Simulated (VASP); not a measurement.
MgTiN:

```xyz
6
Lattice="3.3036 -0.0024 -0.0485 -1.6539 2.8384 0.0153 -0.1536 -0.0327 10.8721" Properties=species:S:1:pos:R:3 pbc="T T T"
Mg   -1.6321    2.8888   -0.0256
Mg   -1.6230    2.7173    5.3438
Ti    1.7612    0.9721    2.5907
Ti    1.5314    0.9253    8.3068
N    -0.1824    1.9720    2.8361
N    -0.2475    1.7914    8.0926
```

* Program: VASP 6.6.1
* Task: relaxation of cell and atoms
* Functional: PBE
* Potentials or basis: VASP PAW PBE potentials, release 64 (Mg, Ti_sv, N)
* Cutoff: 600 eV
* k mesh: 6 × 6 × 2
* Occupations: gaussian, width 0.2 eV
* Spin: no spin polarisation

At the start: pressure 4.6 GPa; volume 16.98 Å³/atom.

Problem. Where does the relaxation end?

Solution. Over 64 steps the energy falls by 410.2 meV/atom and the volume is 13.59 Å³/atom (-19.9 %); space group P-6m2 (No. 187, to 0.05 Å).

The path:
```
step  energy change (eV)  largest force (eV/Å)  pressure (GPa)  volume (Å³)
   1              0.0000                5.0671            4.61       101.88
   3             -0.7420                1.1749           -3.57       105.15
   5             -0.8683                0.9656            1.13       100.66
   7             -0.9426                0.6905            0.51       100.82
   9             -1.0099                0.7913            0.26       100.48
  11             -1.0957                0.7356           -2.67       101.04
  13             -1.1506                0.8601           -0.71        98.41
  15             -1.1866                0.4197            1.43        97.20
  17             -1.2071                0.3095           -0.58        98.59
  19             -1.2288                0.4842           -0.11        97.54
  21             -1.2524                0.4280           -0.17        96.90
  23             -1.3568                0.4349           -0.22        94.00
  25             -0.7706                6.3449           12.55        82.47
  27             -1.6399                1.9943            4.19        85.89
  29             -1.6573                1.9132            3.02        86.78
  31             -1.6604                1.9415            3.33        86.49
  33             -1.6711                1.9272            3.44        86.29
  35             -1.7221                1.8038            2.56        86.51
  37             -1.8797                1.3371           -0.71        87.39
  39             -1.9877                0.9473           -5.44        88.93
  41             -2.1860                0.9294           -2.64        85.36
  43             -2.2409                1.1325            0.33        82.59
  45             -2.3745                0.5012            1.08        81.04
  47             -2.4102                0.3670           -0.11        81.47
  49             -2.4460                0.2208            0.49        81.30
  51             -2.4520                0.1197            0.19        81.54
  53             -2.4563                0.1002           -0.22        81.80
  55             -2.4579                0.0720            0.42        81.35
  57             -2.4593                0.0456            0.22        81.47
  59             -2.4607                0.0471           -0.08        81.67
  61             -2.4608                0.0463           -0.17        81.71
  63             -2.4610                0.0364            0.19        81.53
  64             -2.4613                0.0217            0.09        81.56
```

Final structure:
```yaml
crystal:
  lattice:
    - [3.08038, 0.00028, -0.00041]
    - [-1.54000, 2.66896, 0.00584]
    - [-0.00015, -0.01475, 9.91971]
  atoms:
    - { symbol: Mg, position: [0.99965, 0.99887, 0.99987] }
    - { symbol: Mg, position: [0.99961, 0.99861, 0.50000] }
    - { symbol: Ti, position: [0.66800, 0.33421, 0.25967] }
    - { symbol: Ti, position: [0.66592, 0.33374, 0.74031] }
    - { symbol: N, position: [0.33465, 0.66771, 0.35617] }
    - { symbol: N, position: [0.33217, 0.66686, 0.64398] }
```

Caveat: the k points lie up to 0.39 Å⁻¹ apart in the final cell; the volume moved by over 15 % at a fixed basis, so the end points are rough.

Timing: the PBE cell relaxation behind this (6 atoms in its input) needed 57 min (wall time) on one MPI rank of Intel Xeon 6975P-C (Granite Rapids). The command was `mpirun -np 1 vasp_std > vasp.out`. The host was shared, so the time is rough.
